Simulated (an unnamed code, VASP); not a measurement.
# CdI2 in VASP and in the unnamed code

```
Cd I
1.0
     4.28870    0.00000    0.00000
    -2.14435    3.71413    0.00000
     0.00000    0.00000   21.84685
Cd I
3 6
Direct
  0.66667 0.33333 0.33287
  0.33333 0.66667 0.66713
  0.00000 0.00000 0.00000
  0.33333 0.66667 0.07918
  0.33333 0.66667 0.41203
  0.66667 0.33333 0.92082
  0.66667 0.33333 0.58797
  0.00000 0.00000 0.25368
  0.00000 0.00000 0.74632
```

Alike in both runs: functional PBE; k mesh 8 × 8 × 2; occupations fermi-dirac, width 0.01 eV; no spin polarisation.

The unnamed code relaxed the structure, and its values are those at the end. VASP's run is a single point on that final structure, the one shown.

|  | VASP | unnamed code |
| --- | --- | --- |
| version | VASP 6.6.1 | unnamed code |
| potentials or method | VASP PAW PBE potentials, release 64 (Cd, I) | plane-wave PAW, scalar-relativistic |
| plane-wave cutoff (eV) | 500 | 420 |
| valence electrons in the cell | 78 | 162 |

VASP gave:

| Quantity | Value |
| --- | --- |
| gap on the k mesh at the Fermi level (eV) | 2.27 |
| pressure (GPa) | 0.6 |
| rms of the force components (eV/Å) | 0.009 |

Q: Which values does the unnamed code return?

A: gap on the k mesh at the Fermi level (eV): 2.28; pressure (GPa): 0.5; rms of the force components (eV/Å): 0.000.

VASP's potentials hold 78 valence electrons a cell and the unnamed code's 162, so a difference there can come from the potentials and not from the codes. The unnamed code's warnings: stress scf threshold loose.

Neither program's run includes spin-orbit coupling.

Cost of the runs:

- unnamed code: 104 s of wall time on 1 thread of an Arm Neoverse V1, started by `dft run input.yaml --threads 1 --pin off --max-ram 3072MiB --backend cpu --events-out ev --progress --plain --runs-dir out`.

Each time is that of a single run on a shared host, so it is rough. The unnamed code's time covers its whole relaxation, of 3 steps. The unnamed code was a development build. These times show the scale of the cost.
